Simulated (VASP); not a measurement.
# Ca (Fm-3m) in VASP: further runs, part 2 of 2

VASP 6.6.1. Earlier steps stand in the parts before.

## (3) Electric field gradients, PBE (volume scaled by 0.9405)

INCAR reads:

```
ALGO     = Normal         # electronic algorithm
EDIFF    = 1E-8           # SCF threshold, eV
ENCUT    = 520            # plane-wave cutoff, eV
GGA      = PE             # functional
ISIF     = 2              # what is computed and relaxed
ISMEAR   = -1             # smearing method
LASPH    = T              # aspherical terms in the spheres
LCHARG   = F              # write CHGCAR
LEFG     = T            
LREAL    = F              # projectors in reciprocal space
LWAVE    = F              # write WAVECAR
NBANDS   = 11             # bands
NELM     = 60             # most SCF steps
PREC     = Accurate       # precision mode
SIGMA    = 0.03           # smearing width, eV
```

KPOINTS reads:

```
k-points
0
Gamma
  11 11 11
```

POSCAR reads:

```
Ca
1.0
    0.0000000000      2.7062294996      2.7062294996
    2.7062294996      0.0000000000      2.7062294996
    2.7062294996      2.7062294996      0.0000000000
Ca
1
Direct
    0.0000000000      0.0000000000      0.0000000000
```

Potentials or basis: VASP PAW PBE potentials, release 64 (Ca_sv).

Command:

```
$ cat potpaw_PBE.64/Ca_sv/POTCAR > POTCAR
$ mpirun -np 1 vasp_std > vasp.out
```

OUTCAR:

```text
EDIFF = 1E-8
   ENCUT = 520
   GGA = PE
   ISIF = 2
   ISMEAR = -1
   LASPH = T
   LREAL = F
   NELM = 60
   PREC = Accurate

 ion  position               nearest neighbor table
   1  0.000  0.000  0.000-

  LATTYP: Found a face centered cubic cell.
 ALAT       =     5.4124589992

  Lattice vectors:

 A1 = (   0.0000000000,   2.7062294996,   2.7062294996)
 A2 = (   2.7062294996,   0.0000000000,   2.7062294996)
 A3 = (   2.7062294996,   2.7062294996,   0.0000000000)

Analysis of symmetry for initial positions (statically):
=====================================================================
 Subroutine PRICEL returns:
 Original cell was already a primitive cell.

 Routine SETGRP: Setting up the symmetry group for a
 face centered cubic supercell.

 Subroutine GETGRP returns: Found 48 space group operations
 (whereof 48 operations were pure point group operations)
 out of a pool of 48 trial point group operations.

The static configuration has the point symmetry O_h .

Analysis of symmetry for dynamics (positions and initial velocities):
=====================================================================
 Subroutine PRICEL returns:
 Original cell was already a primitive cell.

 Routine SETGRP: Setting up the symmetry group for a
 face centered cubic supercell.

 Subroutine GETGRP returns: Found 48 space group operations
 (whereof 48 operations were pure point group operations)
 out of a pool of 48 trial point group operations.

The dynamic configuration has the point symmetry O_h .

 Subroutine INISYM returns: Found 48 space group operations
 (whereof 48 operations are pure point group operations),
 and found     1 'primitive' translations

----------------------------------------------------------------------------------------

                                     Primitive cell

  volume of cell :      39.6391

  direct lattice vectors                    reciprocal lattice vectors
     0.000000000  2.706229500  2.706229500    -0.184758905  0.184758905  0.184758905
     2.706229500  0.000000000  2.706229500     0.184758905 -0.184758905  0.184758905
     2.706229500  2.706229500  0.000000000     0.184758905  0.184758905 -0.184758905

  length of vectors
     3.827186461  3.827186461  3.827186461     0.320011811  0.320011811  0.320011811

  position of ions in fractional coordinates (direct lattice)
     0.000000000  0.000000000  0.000000000

  ion indices of the primitive-cell ions
   primitive index   ion index
                 1           1

----------------------------------------------------------------------------------------

 KPOINTS: k-points

Automatic generation of k-mesh.
 Grid dimensions read from file:
 generate k-points for:   11   11   11

 Generating k-lattice:

  Cartesian coordinates                     Fractional coordinates (reciprocal lattice)
    -0.016796264  0.016796264  0.016796264     0.090909091  0.000000000  0.000000000
     0.016796264 -0.016796264  0.016796264     0.000000000  0.090909091  0.000000000
[... 69 lines left out ...]
   NELECT =      10.0000    total number of electrons
   NUPDOWN=      -1.0000    fix difference up-down
   EMIN   =  10.00;   EMAX   =-10.00  energy-range for DOS
   EFERMI =   0.00;   METHOD = LEGACY
   ISMEAR =    -1;   SIGMA  =   0.03  broadening in eV -4-tet -1-fermi 0-gaus
   EFERMI_NEDOS =   21; number of points for ismear=-14 and -15
   IALGO  =     38    algorithm
   IMIX   =      4    mixing-type and parameters
     AMIX     =   0.40;   BMIX     =  1.00
     AMIX_MAG =   1.60;   BMIX_MAG =  1.00
  volume/ion in A,a.u.               =      39.64       267.50
  Fermi-wavevector in a.u.,A,eV,Ry     =   1.034428  1.954785 14.558792  1.070041
  Thomas-Fermi vector in A             =   2.168723
   LORBIT       =      0    0 simple, 1 ext, 2 COOP (PROOUT), +10 PAW based schemes
   GGA     = PE    functional components
   LHFCALC =     F    Hartree Fock is set to
   AEXX    =    0.0000 exact exchange contribution
   IVDW    =     0    specifies the selected vdW correction
   LEPSILON=     F    determine dielectric tensor
   LRPA    =     F    only Hartree local field effects (RPA)
 non-spin polarized calculation
  energy-cutoff  :      520.00
  volume of cell :       39.64
 maximum number of plane-waves:      1079
   NGX = 15   NGY = 15   NGZ = 15

 number of electron      10.0000000 magnetization

 Free energy of the ion-electron system (eV)
  ---------------------------------------------------
  ext. energy  EPLUGINS =         0.00000000
  ---------------------------------------------------
  free energy    TOTEN  =        -1.92234332 eV

  energy without entropy =       -1.91814648  energy(sigma->0) =       -1.92024490

 E-fermi :   2.2134     XC(G=0):  -7.9316

 val. band max:        2.2065069411   @ k =  -0.3636   0.3636   0.0909
 cond. band min:       2.2343994730   @ k =  -0.3636   0.3636   0.0000
 fundamental gap:      0.0278925319
 Fermi energy:         2.2133529211

 k-point     1 :       0.0000    0.0000    0.0000
  band No.  band energies     occupation
      1     -39.6590      2.00000
      2     -20.5666      2.00000
      3     -20.5666      2.00000
      4     -20.5666      2.00000
      5      -1.9218      2.00000
      6       4.6354      0.00000
      7       4.6354      0.00000
      8       4.6354      0.00000
      9       5.7869      0.00000
     10       5.7869      0.00000
     11      11.6087      0.00000
[... 309 lines left out ...]
 k-point    24 :      -0.1818    0.1818    0.0000
  band No.  band energies     occupation
      1     -39.6468      2.00000
      2     -20.6624      2.00000
      3     -20.6069      2.00000
      4     -20.5787      2.00000
      5      -0.4368      2.00000
      6       3.5696      0.00000
      7       4.3654      0.00000
      8       5.1677      0.00000
      9       5.2431      0.00000
     10       6.3120      0.00000
     11      10.1173      0.00000

 [... further k-points ...]

------------------------ aborting loop because EDIFF is reached ----------------------------------------

  FORCE on cell =-STRESS in cart. coord.  units (eV):
  Direction    XX          YY          ZZ          XY          YZ          ZX
  --------------------------------------------------------------------------------------
  -------------------------------------------------------------------------------------
  Total        0.2982710      0.2982710      0.2982710     -0.0000000     -0.0000000     -0.0000000
  in kB       12.0558488     12.0558488     12.0558488     -0.0000000     -0.0000000     -0.0000000
  external PRESSURE =      12.0558488 kB  Pullay stress =       0.0000000 kB

 VOLUME and BASIS-vectors are now :
 -----------------------------------------------------------------------------
  energy-cutoff  :      520.00
  volume of cell :       39.64
      direct lattice vectors                 reciprocal lattice vectors
     0.000000000  2.706229500  2.706229500    -0.184758905  0.184758905  0.184758905
     2.706229500  0.000000000  2.706229500     0.184758905 -0.184758905  0.184758905
     2.706229500  2.706229500  0.000000000     0.184758905  0.184758905 -0.184758905

 POSITION                                       TOTAL-FORCE (eV/Angst)
 -----------------------------------------------------------------------------------
      0.00000      0.00000      0.00000         0.000000      0.000000      0.000000
 -----------------------------------------------------------------------------------
    total drift:                               -0.000000     -0.000000     -0.000000

  FREE ENERGIE OF THE ION-ELECTRON SYSTEM (eV)
  ---------------------------------------------------
  free  energy   TOTEN  =        -1.9223433228 eV

  energy  without entropy=       -1.9181464822  energy(sigma->0) =       -1.92024490

 Electric field gradients (V/A^2)
---------------------------------------------------------------------
 ion       V_xx      V_yy      V_zz      V_xy      V_xz      V_yz
---------------------------------------------------------------------
   1      -0.000    -0.000    -0.000     0.000     0.000     0.000
---------------------------------------------------------------------

 Electric field gradients after diagonalization (V/A^2)
 (convention: |V_zz| > |V_xx| > |V_yy|)
----------------------------------------------------------------------
 ion       V_xx      V_yy      V_zz     asymmetry (V_yy - V_xx)/ V_zz
----------------------------------------------------------------------
   1      -0.000    -0.000     0.001       0.000
----------------------------------------------------------------------

           NMR quadrupolar parameters

 Cq : quadrupolar parameter    Cq=e*Q*V_zz/h
 eta: asymmetry parameters     (V_yy - V_xx)/ V_zz
 Q  : nuclear electric quadrupole moment in mb (millibarn)
----------------------------------------------------------------------
 ion       Cq(MHz)       eta       Q (mb)
----------------------------------------------------------------------
   1       0.000       0.000       1.000
----------------------------------------------------------------------
```

Run time: 18 s. Hardware: 1 thread of Intel Xeon Platinum 8259CL at 2.50GHz (Skylake/Cascade Lake), shared host; peak memory 0.17 GiB.

What came out:

- Free energy: -1.9223 eV
- Pressure: 1.2 GPa
- Band gap on the k mesh: zero (band 5 reaches 2.33 eV, above the bottom of band 6 at 2.14 eV)

Caveat: without QUAD_EFG the Cq values of the log hold for a quadrupole moment of 1 mb, not for the nuclei.

## (4) Electric field gradients, PBE (volume scaled by 0.97)

INCAR reads:

```
SYSTEM = Ca
ALGO = Normal ; EDIFF = 1E-8
ENCUT = 520 ; GGA = PE
ISIF = 2 ; ISMEAR = -1
LASPH = .TRUE. ; LCHARG = .FALSE.
LEFG = .TRUE. ; LREAL = .FALSE.
LWAVE = .FALSE. ; NBANDS = 11
NELM = 100 ; PREC = Accurate
SIGMA = 0.03
```

KPOINTS reads:

```
k-points
0
G
  11 11 11
  0 0 0
```

POSCAR reads:

```
Ca
1.0
    0.0000000000      2.7342335122      2.7342335122
    2.7342335122      0.0000000000      2.7342335122
    2.7342335122      2.7342335122      0.0000000000
Ca
1
Direct
    0.0000000000      0.0000000000      0.0000000000
```

Potentials or basis: VASP PAW PBE potentials, release 64 (Ca_sv).

Command:

```
$ cat potpaw_PBE.64/Ca_sv/POTCAR > POTCAR
$ mpirun -np 1 vasp_std > vasp.out
```

OUTCAR:

```text
SYSTEM = Ca
   EDIFF = 1E-8
   ENCUT = 520
   GGA = PE
   ISIF = 2
   ISMEAR = -1
   LASPH = .TRUE.
   LREAL = .FALSE.
   NELM = 100
   PREC = Accurate

 ion  position               nearest neighbor table
   1  0.000  0.000  0.000-

  LATTYP: Found a face centered cubic cell.
 ALAT       =     5.4684670244

  Lattice vectors:

 A1 = (   0.0000000000,   2.7342335122,   2.7342335122)
 A2 = (   2.7342335122,   0.0000000000,   2.7342335122)
 A3 = (   2.7342335122,   2.7342335122,   0.0000000000)

Analysis of symmetry for initial positions (statically):
=====================================================================
 Subroutine PRICEL returns:
 Original cell was already a primitive cell.

 Routine SETGRP: Setting up the symmetry group for a
 face centered cubic supercell.

[... 517 lines left out ...]
  external PRESSURE =       5.7802513 kB  Pullay stress =       0.0000000 kB

 VOLUME and BASIS-vectors are now :
 -----------------------------------------------------------------------------
  energy-cutoff  :      520.00
  volume of cell :       40.88
      direct lattice vectors                 reciprocal lattice vectors
     0.000000000  2.734233512  2.734233512    -0.182866605  0.182866605  0.182866605
     2.734233512  0.000000000  2.734233512     0.182866605 -0.182866605  0.182866605
     2.734233512  2.734233512  0.000000000     0.182866605  0.182866605 -0.182866605

 POSITION                                       TOTAL-FORCE (eV/Angst)
 -----------------------------------------------------------------------------------
      0.00000      0.00000      0.00000        -0.000000      0.000000      0.000000
 -----------------------------------------------------------------------------------
    total drift:                               -0.000000     -0.000000      0.000000

  FREE ENERGIE OF THE ION-ELECTRON SYSTEM (eV)
  ---------------------------------------------------
  free  energy   TOTEN  =        -1.9294251691 eV

  energy  without entropy=       -1.9251795695  energy(sigma->0) =       -1.92730237

 Electric field gradients (V/A^2)
---------------------------------------------------------------------
 ion       V_xx      V_yy      V_zz      V_xy      V_xz      V_yz
---------------------------------------------------------------------
   1      -0.000     0.000    -0.000    -0.000    -0.000    -0.000
---------------------------------------------------------------------

 Electric field gradients after diagonalization (V/A^2)
 (convention: |V_zz| > |V_xx| > |V_yy|)
----------------------------------------------------------------------
 ion       V_xx      V_yy      V_zz     asymmetry (V_yy - V_xx)/ V_zz
----------------------------------------------------------------------
   1       0.000     0.000    -0.001       0.000
----------------------------------------------------------------------

           NMR quadrupolar parameters

 Cq : quadrupolar parameter    Cq=e*Q*V_zz/h
 eta: asymmetry parameters     (V_yy - V_xx)/ V_zz
 Q  : nuclear electric quadrupole moment in mb (millibarn)
----------------------------------------------------------------------
 ion       Cq(MHz)       eta       Q (mb)
----------------------------------------------------------------------
   1      -0.000       0.000       1.000
----------------------------------------------------------------------
```

OSZICAR:

```text
N       E                     dE             d eps       ncg     rms          rms(c)
DAV:   1     0.668909835570E+02    0.66891E+02   -0.50787E+03  1232   0.823E+02
DAV:   2    -0.343014316211E+00   -0.67234E+02   -0.66577E+02  1346   0.210E+02
DAV:   3    -0.186507571104E+01   -0.15221E+01   -0.14954E+01  1772   0.315E+01
DAV:   4    -0.194083946512E+01   -0.75764E-01   -0.75416E-01  1648   0.545E+00
DAV:   5    -0.194191510324E+01   -0.10756E-02   -0.10755E-02  1670   0.591E-01    0.217E+00
DAV:   6    -0.193267310369E+01    0.92420E-02   -0.11133E-02  1522   0.115E+00    0.133E+00
DAV:   7    -0.192985323940E+01    0.28199E-02   -0.16795E-02  1458   0.151E+00    0.104E-01
DAV:   8    -0.192941494961E+01    0.43829E-03   -0.19810E-03  1467   0.421E-01    0.219E-02
DAV:   9    -0.192942502541E+01   -0.10076E-04   -0.86559E-05  1624   0.807E-02    0.568E-03
DAV:  10    -0.192942562532E+01   -0.59991E-06   -0.57523E-06  1824   0.170E-02    0.115E-03
DAV:  11    -0.192942537865E+01    0.24667E-06   -0.23818E-07  2066   0.296E-03    0.210E-03
DAV:  12    -0.192942514683E+01    0.23182E-06   -0.37817E-08  1667   0.212E-03    0.447E-05
DAV:  13    -0.192942516628E+01   -0.19450E-07   -0.80849E-10   838   0.244E-04    0.464E-05
DAV:  14    -0.192942516908E+01   -0.28032E-08   -0.13101E-10   781   0.862E-05
   1 F= -.19294252E+01 E0= -.19273024E+01  d E =-.424560E-02
```

It took 23 s on 1 thread of Intel Xeon Platinum 8259CL at 2.50GHz (Skylake/Cascade Lake), shared host; peak memory 0.18 GiB.

Results:

| Item | Value |
| --- | --- |
| Free energy | -1.9294 eV |
| Pressure | 0.6 GPa |
| Band gap on the k mesh | zero (band 5 reaches 2.22 eV, above the bottom of band 6 at 1.99 eV) |

Caveat: without QUAD_EFG the Cq values of the log hold for a quadrupole moment of 1 mb, not for the nuclei.
